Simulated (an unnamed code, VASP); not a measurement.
**ScHg in VASP and in the unnamed code**

```
Sc Hg
1.0
     3.48000    0.00000    0.00000
     0.00000    3.48000    0.00000
     0.00000    0.00000    3.44520
Sc Hg
1 1
Direct
  0.50000 0.50000 0.50000
  0.00000 0.00000 0.00000
```

Change from the starting cell: strain -0.0100 x Voigt [0, 0, 1, 0, 0, 0], atoms carried along.

Alike in both runs: task single point; functional LDA; k mesh 14 × 14 × 14; occupations gaussian, width 0.15 eV; no spin polarisation.

```csv
,VASP,unnamed code
version,VASP 6.6.1,unnamed code
potentials or method,"VASP PAW LDA potentials, release 64 (Sc_sv, Hg)","scalar-relativistic, plane waves, PAW"
plane-wave cutoff (eV),520,420
valence electrons in the cell,23,31
```

VASP gave:

```
gap on the k mesh at the Fermi level (eV)                     : none
pressure (GPa)                                                : -2.8
traceless stress, the component that is largest in VASP (GPa) : 0.21
```

Task: Estimate the unnamed code's values.

Result: gap on the k mesh at the Fermi level (eV): none; pressure (GPa): -3.3; traceless stress, the component that is largest in VASP (GPa): 0.20.

LDA's correlation is that of Perdew and Zunger in VASP and of Perdew and Wang (1992) in the unnamed code. A gap of «none» marks a metal or a gap that the smearing closes. VASP's potentials hold 23 valence electrons a cell and the unnamed code's 31, so a difference there can come from the potentials and not from the codes.

Neither program's run includes spin-orbit coupling.

How long it took:

- unnamed code: 10 s of wall time on 1 thread (processor not recorded), started by `dft run input.yaml --threads 1 --pin off --max-ram 1228MiB --backend cpu --events-out ev --progress --plain --runs-dir out`.

Each run was timed once on a host shared with other jobs, which can slow it. A run may also have computed things that aren't shown. The unnamed code was a development build. These times show the scale of the cost.
